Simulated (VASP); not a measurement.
# AlN (F-43m) in VASP: a series of runs

Runs on AlN. Level: LDA. Tasks: vibrations by perturbation theory, elastic constants.

Everything below comes from runs of VASP 6.6.1. Logs are shortened: lines on timing, memory, paths and dates and some standing lists are left out, and cuts for length are marked.

## Step 1: The cell of the first run

It takes space group F-43m (No. 216, cubic). Conventional cell: a = 4.246 Å, b = 4.246 Å, c = 4.246 Å, α = 90.00°, β = 90.00°, γ = 90.00°. Within 2.4 Å of Al (site symmetry -43m) lie 4 N at 1.84 Å. N (site symmetry -43m) has 4 Al at 1.84 Å within 2.4 Å.

## Step 2: Vibrations by perturbation theory, LDA

INCAR reads:

```
ALGO = Normal ; EDIFF = 1E-8
ENCUT = 520 ; GGA = CA
IBRION = 8 ; ISIF = 2
ISMEAR = 0 ; LASPH = True
LCHARG = True ; LEPSILON = True
LREAL = False ; LWAVE = False
NBANDS = 11 ; NELM = 60
NSW = 1 ; PREC = Accurate
SIGMA = 0.01
```

KPOINTS reads:

```
k-points
0
Gamma
  10 10 10
```

POSCAR reads:

```
AlN
1.0
    0.0000000000      2.1232337802      2.1232337802
    2.1232337802      0.0000000000      2.1232337802
    2.1232337802      2.1232337802      0.0000000000
Al N
1 1
Direct
    0.0000000000      0.0000000000      0.0000000000
    0.7500000000      0.7500000000      0.7500000000
```

Potentials or basis: VASP PAW LDA potentials, release 64 (Al, N).

Launch:

```console
> cat potpaw_LDA.64/Al/POTCAR potpaw_LDA.64/N/POTCAR > POTCAR
> mpirun -np 1 vasp_std > vasp.out
```

OUTCAR:

```text
EDIFF = 1E-8
   ENCUT = 520
   GGA = CA
   IBRION = 8
   ISIF = 2
   ISMEAR = 0
   LASPH = True
   LEPSILON = True
   LREAL = False
   NELM = 60
   NSW = 1
   PREC = Accurate

 ion  position               nearest neighbor table
   1  0.000  0.000  0.000-   2 1.84   2 1.84   2 1.84   2 1.84
   2  0.750  0.750  0.750-   1 1.84   1 1.84   1 1.84   1 1.84

  LATTYP: Found a face centered cubic cell.
 ALAT       =     4.2464675604

  Lattice vectors:

 A1 = (   0.0000000000,   2.1232337802,   2.1232337802)
 A2 = (   2.1232337802,   0.0000000000,   2.1232337802)
 A3 = (   2.1232337802,   2.1232337802,   0.0000000000)

Analysis of symmetry for initial positions (statically):
=====================================================================
 Subroutine PRICEL returns:
 Original cell was already a primitive cell.

 Routine SETGRP: Setting up the symmetry group for a
 face centered cubic supercell.

 Subroutine GETGRP returns: Found 24 space group operations
 (whereof 24 operations were pure point group operations)
 out of a pool of 48 trial point group operations.

The static configuration has the point symmetry T_d .

Analysis of symmetry for dynamics (positions and initial velocities):
=====================================================================
 Subroutine PRICEL returns:
 Original cell was already a primitive cell.

 Routine SETGRP: Setting up the symmetry group for a
 face centered cubic supercell.

 Subroutine GETGRP returns: Found 24 space group operations
 (whereof 24 operations were pure point group operations)
 out of a pool of 48 trial point group operations.

The dynamic configuration has the point symmetry T_d .

 Subroutine INISYM returns: Found 24 space group operations
 (whereof 24 operations are pure point group operations),
 and found     1 'primitive' translations

----------------------------------------------------------------------------------------

                                     Primitive cell

  volume of cell :      19.1436

  direct lattice vectors                    reciprocal lattice vectors
     0.000000000  2.123233780  2.123233780    -0.235489848  0.235489848  0.235489848
     2.123233780  0.000000000  2.123233780     0.235489848 -0.235489848  0.235489848
     2.123233780  2.123233780  0.000000000     0.235489848  0.235489848 -0.235489848

  length of vectors
     3.002706008  3.002706008  3.002706008     0.407880381  0.407880381  0.407880381

  position of ions in fractional coordinates (direct lattice)
     0.000000000  0.000000000  0.000000000
     0.750000000  0.750000000  0.750000000

  ion indices of the primitive-cell ions
   primitive index   ion index
                 1           1
                 2           2

----------------------------------------------------------------------------------------

 KPOINTS: k-points

Automatic generation of k-mesh.
 Grid dimensions read from file:
 generate k-points for:   10   10   10

 Generating k-lattice:

  Cartesian coordinates                     Fractional coordinates (reciprocal lattice)
    -0.023548985  0.023548985  0.023548985     0.100000000  0.000000000  0.000000000
     0.023548985 -0.023548985  0.023548985     0.000000000  0.100000000  0.000000000
[... 485 lines left out ...]
  ---------------------------------------------------
  free energy    TOTEN  =        -0.19449412 eV

  energy without entropy =       -0.19449412

------------------------ aborting loop because EDIFF is reached ----------------------------------------

--------------------------------------- Ionic step        2  -------------------------------------------

------------------------ aborting loop because EDIFF is reached ----------------------------------------

--------------------------------------- Ionic step        3  -------------------------------------------

------------------------ aborting loop because EDIFF is reached ----------------------------------------

 PIEZOELECTRIC TENSOR FIELD DIRECTION 3  (e Angst)
 -----------------------------------------------------------------------------
    -0.00047  0.69340  0.00000           ( -0.00000  0.00528  0.00000)
     0.69340 -0.00047  0.00000           (  0.00528 -0.00000  0.00000)
     0.00000  0.00000  0.00046           (  0.00000  0.00000 -0.00000)

 PIEZOELECTRIC TENSOR FIELD DIRECTION 3  (C/m^2)
 -----------------------------------------------------------------------------
    -0.00039  0.58032  0.00000
     0.58032 -0.00039  0.00000
     0.00000  0.00000  0.00039

--------------------------------------- Ionic step        4  -------------------------------------------

------------------------ aborting loop because EDIFF is reached ----------------------------------------

[... ionic steps 5 to 6 ...]

--------------------------------------- Ionic step        7  -------------------------------------------

 Free energy of the ion-electron system (eV)
  ---------------------------------------------------
  ---------------------------------------------------
  free energy    TOTEN  =        -0.23654006 eV

  energy without entropy =       -0.23654006

------------------------ aborting loop because EDIFF is reached ----------------------------------------

 INTERNAL STRAIN TENSOR  FOR ION    2  DIRECTION 1   (eV/Angst):
 -----------------------------------------------------------------------------
     0.00105  0.00000  0.00000
     0.00000 -0.00017 13.69912
     0.00000 13.69912 -0.00017

 MACROSCOPIC STATIC DIELECTRIC TENSOR (including local field effects in DFT)
 ------------------------------------------------------
           4.443784     0.000000     0.000000
           0.000000     4.443784     0.000000
          -0.000000    -0.000000     4.443784
 ------------------------------------------------------

 PIEZOELECTRIC TENSOR (including local field effects)  for field in x, y, z        (e  Angst)
          XX          YY          ZZ          XY          YZ          ZX
  --------------------------------------------------------------------------------
  x     0.00000     0.00000    -0.00000     0.00000     0.69338     0.00000
  y     0.00000     0.00000    -0.00000     0.00000     0.00000     0.69338
  z     0.00000     0.00000    -0.00000     0.69338     0.00000     0.00000

 PIEZOELECTRIC TENSOR (including local field effects)  for field in x, y, z        (C/m^2)
          XX          YY          ZZ          XY          YZ          ZX
  --------------------------------------------------------------------------------
  x     0.00000     0.00000    -0.00000     0.00000     0.58031     0.00000
  y     0.00000     0.00000    -0.00000     0.00000     0.00000     0.58031
  z     0.00000     0.00000    -0.00000     0.58031     0.00000     0.00000

 BORN EFFECTIVE CHARGES (including local field effects) (in |e|, cummulative output)
 ---------------------------------------------------------------------------------
 ion    1
    1     2.52106     0.00000     0.00000
    2     0.00000     2.52106     0.00000
    3    -0.00000     0.00000     2.52106
 ion    2
    1    -2.52106    -0.00000    -0.00000
    2     0.00000    -2.52106    -0.00000
    3     0.00000    -0.00000    -2.52106

 INTERNAL STRAIN TENSOR FOR ION    2 for displacements in x,y,z  (eV/Angst):
          X           Y           Z          XY          YZ          ZX
  --------------------------------------------------------------------------------
  x     0.00000     0.00000     0.00000     0.00000    13.69912     0.00000
  y     0.00000     0.00000     0.00000     0.00000     0.00000    13.69912
  z     0.00000     0.00000     0.00000    13.69912     0.00000     0.00000

 SECOND DERIVATIVES (NOT SYMMETRIZED)
 ------------------------------------
               1X          1Y          1Z          2X          2Y          2Z
  1X   -18.421399    0.000000    0.000000   18.421399    0.000000    0.000000
  1Y     0.000000  -18.421399    0.000000    0.000000   18.421399    0.000000
  1Z     0.000000    0.000000  -18.421399    0.000000    0.000000   18.421399
  2X    18.422033    0.000000    0.000000  -18.422033    0.000000    0.000000
  2Y     0.000000   18.422033    0.000000    0.000000  -18.422033    0.000000
  2Z     0.000000    0.000000   18.422033    0.000000    0.000000  -18.422033

 Eigenvectors and eigenvalues of the dynamical matrix
 ----------------------------------------------------

   1 f  =   22.100646 THz   138.862457 2PiTHz  737.198211 cm-1    91.400888 meV
             X         Y         Z           dx          dy          dz
      0.000000  0.000000  0.000000     0.000000    0.584491    0.000000
      3.184851  3.184851  3.184851     0.000000   -0.811400    0.000000
[... 21 lines left out ...]
   6 f/i=    0.000180 THz     0.001132 2PiTHz    0.006008 cm-1     0.000745 meV
             X         Y         Z           dx          dy          dz
      0.000000  0.000000  0.000000     0.000000    0.000000    0.811400
      3.184851  3.184851  3.184851     0.000000    0.000000    0.584491

--------------------------------------------------------------------------------------------------------

 MACROSCOPIC STATIC DIELECTRIC TENSOR IONIC CONTRIBUTION
 ------------------------------------------------------
           3.261219    -0.000000     0.000000
          -0.000000     3.261219    -0.000000
           0.000000    -0.000000     3.261219
 ------------------------------------------------------

 ELASTIC MODULI CONTR FROM IONIC RELAXATION (kBar)
 Direction    XX          YY          ZZ          XY          YZ          ZX
 --------------------------------------------------------------------------------
 XX          -0.0000     -0.0000     -0.0000     -0.0000     -0.0000     -0.0000
 YY          -0.0000     -0.0000     -0.0000     -0.0000     -0.0000     -0.0000
 ZZ          -0.0000     -0.0000     -0.0000     -0.0000     -0.0000     -0.0000
 XY          -0.0000     -0.0000     -0.0000   -813.5771     -0.0000      0.0000
 YZ          -0.0000     -0.0000     -0.0000     -0.0000   -813.5771      0.0000
 ZX          -0.0000     -0.0000     -0.0000      0.0000      0.0000   -813.5771
 --------------------------------------------------------------------------------

 PIEZOELECTRIC TENSOR IONIC CONTR  for field in x, y, z        (C/m^2)
          XX          YY          ZZ          XY          YZ          ZX
  --------------------------------------------------------------------------------
  x    -0.00000    -0.00000    -0.00000    -0.00000    -1.53272     0.00000
  y    -0.00000    -0.00000    -0.00000     0.00000     0.00000    -1.53272
  z    -0.00000    -0.00000    -0.00000    -1.53272    -0.00000     0.00000
```

It took 2.1 min on 1 thread of Intel Xeon 6975P-C, shared host; peak memory 0.21 GiB.

What came out:

```yaml
Electronic_dielectric_tensor_diagonal: 4.44
Born_charges_mean_of_the_diagonal: Al +2.52; N -2.52 e
Highest_phonon_frequency_at_Γ_LO-TO_splitting_left_out: 737 cm⁻¹
```

Phonon frequencies in cm⁻¹ (negative: imaginary):
| q point | frequencies |
| --- | --- |
| (0.000, 0.000, 0.000) | 0 0 0 737 737 737 |

Electronic dielectric tensor:
```
4.44 0.00 0.00
0.00 4.44 0.00
0.00 0.00 4.44
```

Born effective charge tensors (e):
atom 1, Al
```
2.52 0.00 0.00
0.00 2.52 0.00
0.00 0.00 2.52
```
atom 2, N
```
-2.52  0.00  0.00
 0.00 -2.52  0.00
 0.00  0.00 -2.52
```

Caveat: the cell wasn't relaxed at this level first, which shifts response properties.

## Step 3: Elastic constants, LDA

This run uses another cell than the first one, of 10.09 Å³/atom, 1.054 times its volume.

INCAR reads:

```
SYSTEM = AlN
  ALGO = Normal
  EDIFF = 1E-8
  ENCUT = 600
  GGA = CA
  IBRION = 6
  ISIF = 3
  ISMEAR = 0
  LASPH = .True.
  LCHARG = .False.
  LREAL = .False.
  LWAVE = .False.
  NELM = 60
  NFREE = 2
  NSW = 1
  POTIM = 0.015
  PREC = Accurate
  SIGMA = 0.01
```

KPOINTS reads:

```
k-points
0
Gamma
  10 10 10
  0 0 0
```

POSCAR reads:

```
AlN
1.0
    0.0000000000      2.1611053186      2.1611053186
    2.1611053186      0.0000000000      2.1611053186
    2.1611053186      2.1611053186      0.0000000000
Al N
1 1
Direct
    0.0000000000      0.0000000000      0.0000000000
    0.7500000000      0.7500000000      0.7500000000
```

Potentials or basis: VASP PAW LDA potentials, release 64 (Al, N).

Launch:

```console
> cat potpaw_LDA.64/Al/POTCAR potpaw_LDA.64/N/POTCAR > POTCAR
> mpirun -np 1 vasp_std > vasp.out
```

It took 10 min on 1 thread of AMD EPYC 7R13, shared host; peak memory 0.21 GiB.

The run converged. Its results:

| Property | Result |
| --- | --- |
| Elastic constants C11, C12, C44 | 312, 181, 191 GPa |
| Voigt bulk modulus | 225 GPa |
| Highest phonon frequency at Γ, LO-TO splitting left out | 684 cm⁻¹ |

Phonon frequencies in cm⁻¹ (negative: imaginary):
| q point | frequencies |
| --- | --- |
| (0.000, 0.000, 0.000) | 0 0 0 684 684 684 |

Elastic tensor in Voigt notation (GPa, in the Cartesian axes of the cell as first typed):
```
312 181 181   0   0   0
181 312 181   0   0   0
181 181 312   0   0   0
  0   0   0 191   0   0
  0   0   0   0 191   0
  0   0   0   0   0 191
```

Clamped-ion elastic tensor (GPa):
```
312 181 181   0   0   0
181 312 181   0   0   0
181 181 312   0   0   0
  0   0   0 246   0   0
  0   0   0   0 246   0
  0   0   0   0   0 246
```

On the elastic constants: the cell is under a pressure of 3.6 GPa, the mean of the first three numbers on the first "in kB" line of OUTCAR. With IBRION = 6, VASP's tables follow a convention in which the nine constants of the upper-left block (C11, C12, …, C33) lack the cell's pressure, while stability, moduli and sound speeds follow from the slopes of stress against strain, which include it. So 3.6 GPa was added to those nine, and the others, such as C44, are unchanged. That makes C11 312 GPa in place of 308, and the Voigt bulk modulus 225 GPa in place of 221.

Caveat: the cell is under stress, which shifts elastic constants.

## Step 4: Vibrations by perturbation theory, LDA

This run uses another cell than the first one, of 9.96 Å³/atom, 1.041 times its volume.

INCAR reads:

```
PREC = Accurate
ENCUT = 520
EDIFF = 1E-8
ISMEAR = 0
SIGMA = 0.01
LREAL = False
LASPH = True
NELM = 80
ALGO = Normal
ISIF = 2
LWAVE = False
LCHARG = False
IBRION = 8
NSW = 1
LEPSILON = True
```

KPOINTS reads:

```
Automatic mesh
0
Gamma
  10 10 10
```

POSCAR reads:

```
AlN
1.0
    0.0000000000      2.1516437158      2.1516437158
    2.1516437158      0.0000000000      2.1516437158
    2.1516437158      2.1516437158      0.0000000000
Al N
1 1
Direct
    0.0000000000      0.0000000000      0.0000000000
    0.7500000000      0.7500000000      0.7500000000
```

Potentials or basis: VASP PAW LDA potentials, release 64 (Al, N).

Launch:

```console
> cat potpaw_LDA.64/Al/POTCAR potpaw_LDA.64/N/POTCAR > POTCAR
> mpirun -np 1 vasp_std > vasp.out
```

OUTCAR:

```text
PREC = Accurate
   ENCUT = 520
   EDIFF = 1E-8
   ISMEAR = 0
   LREAL = False
   LASPH = True
   NELM = 80
   ISIF = 2
   IBRION = 8
   NSW = 1
   LEPSILON = True

 ion  position               nearest neighbor table
   1  0.000  0.000  0.000-   2 1.86   2 1.86   2 1.86   2 1.86
   2  0.750  0.750  0.750-   1 1.86   1 1.86   1 1.86   1 1.86

  LATTYP: Found a face centered cubic cell.
 ALAT       =     4.3032874316

[... 591 lines left out ...]
      3.227466  3.227466  3.227466    -0.354747   -0.693087    0.228113
[... 21 lines left out ...]
   6 f/i=    0.002455 THz     0.015428 2PiTHz    0.081904 cm-1     0.010155 meV
             X         Y         Z           dx          dy          dz
      0.000000  0.000000  0.000000    -0.188139    0.050286   -0.787608
      3.227466  3.227466  3.227466    -0.135562    0.036233   -0.567503

--------------------------------------------------------------------------------------------------------

 MACROSCOPIC STATIC DIELECTRIC TENSOR IONIC CONTRIBUTION
 ------------------------------------------------------
           3.521494     0.000000    -0.000000
           0.000000     3.521494     0.000000
          -0.000000     0.000000     3.521494
 ------------------------------------------------------

 ELASTIC MODULI CONTR FROM IONIC RELAXATION (kBar)
 Direction    XX          YY          ZZ          XY          YZ          ZX
 --------------------------------------------------------------------------------
 XX          -0.0000      0.0000      0.0000     -0.0000      0.0000      0.0000
 YY           0.0000     -0.0000      0.0000     -0.0000     -0.0000     -0.0000
 ZZ           0.0000      0.0000     -0.0000      0.0000     -0.0000      0.0000
 XY          -0.0000     -0.0000      0.0000   -582.9894     -0.0000      0.0000
 YZ           0.0000     -0.0000     -0.0000     -0.0000   -582.9894     -0.0000
 ZX           0.0000     -0.0000      0.0000      0.0000     -0.0000   -582.9894
 --------------------------------------------------------------------------------

 PIEZOELECTRIC TENSOR IONIC CONTR  for field in x, y, z        (C/m^2)
          XX          YY          ZZ          XY          YZ          ZX
  --------------------------------------------------------------------------------
  x     0.00000    -0.00000    -0.00000    -0.00000    -1.34824    -0.00000
  y     0.00000    -0.00000     0.00000    -0.00000    -0.00000    -1.34824
  z    -0.00000    -0.00000     0.00000    -1.34824     0.00000     0.00000
```

OSZICAR:

```text
N       E                     dE             d eps       ncg     rms          rms(c)
DAV:   1     0.642388721082E+01    0.64239E+01   -0.42678E+03   816   0.848E+02
DAV:   2    -0.186184099322E+02   -0.25042E+02   -0.24177E+02   960   0.125E+02
[... 134 lines left out ...]
RMM:   6    -0.235506261754E+00   -0.31811E-04   -0.33389E-07  4605   0.487E-03    0.840E-04
RMM:   7    -0.235506335756E+00   -0.74002E-07   -0.42964E-08  4741   0.936E-04    0.527E-05
RMM:   8    -0.235505456694E+00    0.87906E-06    0.15105E-09  4817   0.121E-04    0.315E-05
RMM:   9    -0.235505441155E+00    0.15538E-07    0.78770E-10  4928   0.300E-05    0.276E-06
RMM:  10    -0.235505490165E+00   -0.49010E-07   -0.41616E-10  4821   0.535E-06    0.108E-06
RMM:  11    -0.235505485092E+00    0.50728E-08    0.70995E-10  3498   0.181E-06    0.933E-08
 Linear response finished
```

Run time: 4.8 min. Hardware: 1 thread of AMD EPYC 7R13, shared host; peak memory 0.16 GiB.

Results:

| Item | Value |
| --- | --- |
| Electronic dielectric tensor (diagonal) | 4.50 |
| Born charges (mean of the diagonal) | Al +2.53; N -2.53 e |
| Highest phonon frequency at Γ, LO-TO splitting left out | 697 cm⁻¹ |

Phonon frequencies in cm⁻¹ (negative: imaginary):
```
              q point        frequencies
(0.000, 0.000, 0.000)  0 0 0 697 697 697
```

Electronic dielectric tensor:
```
4.50 0.00 0.00
0.00 4.50 0.00
0.00 0.00 4.50
```

Born effective charge tensors (e):
atom 1, Al
```
2.53 0.00 0.00
0.00 2.53 0.00
0.00 0.00 2.53
```
atom 2, N
```
-2.53  0.00  0.00
 0.00 -2.53  0.00
 0.00  0.00 -2.53
```

Caveat: the cell wasn't relaxed at this level first, which shifts response properties.
